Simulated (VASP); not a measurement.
Wanted: the native input for a VASP 6.6.1 run.

| Property | Result |
| --- | --- |
| Task | single point |
| Functional | PBE |
| Potentials or basis | VASP PAW PBE potentials, release 64 (Cd, Se) |
| Cutoff | 500 eV |
| k mesh | 3 × 3 × 3 |
| Occupations | gaussian, width 0.2 eV |
| Spin | no spin polarisation |
| Dipole correction | no |
| Further INCAR settings | ALGO = Normal; EDIFF = 1e-06; NBANDS = 42 |

The structure of Cd4Se3 lies in POSCAR:

```
Cd4Se3
1.0
    3.2074469424      1.8518203570      4.9059640580
   -3.2074469424      1.8518203570      4.9059640580
    0.0000000000     -3.7036407098      4.9059640596
Cd Se
4 3
Direct
    0.0000000000      0.0000000000      0.5000000000
    0.5000000000      0.0000000000      0.0000000000
    0.0000000000      0.5000000000      0.0000000000
    0.0000000000      0.0000000000      0.0000000000
    0.5000000000      0.5000000000      0.5000000000
    0.3017353123      0.3017353123      0.3017353123
    0.6982646877      0.6982646877      0.6982646877
```

The cell was generated, and may not be a known phase.

One way to write it, as run:

INCAR

```
PREC = Accurate
ENCUT = 500
EDIFF = 1E-6
ISMEAR = 0
SIGMA = 0.2
LREAL = F
LASPH = T
NELM = 120
ALGO = Normal
ISIF = 2
LWAVE = F
LCHARG = F
GGA = PE
NBANDS = 42
GGA_COMPAT = F
```

KPOINTS

```
Automatic mesh
0
Gamma
  3 3 3
```

Potentials or basis: VASP PAW PBE potentials, release 64 (Cd, Se).

Run with:

```sh
$ cat potpaw_PBE.64/Cd/POTCAR potpaw_PBE.64/Se/POTCAR > POTCAR
$ mpirun -np 1 vasp_std > vasp.out
```

Results of the run:

```
Pressure               : 0.3 GPa
Largest force          : 0.042 eV/Å
Band gap on the k mesh : 0.69 eV
```

Wall time 59 s on 1 thread of Intel Xeon 8481C, with other jobs on the host, peak memory 0.32 GiB.
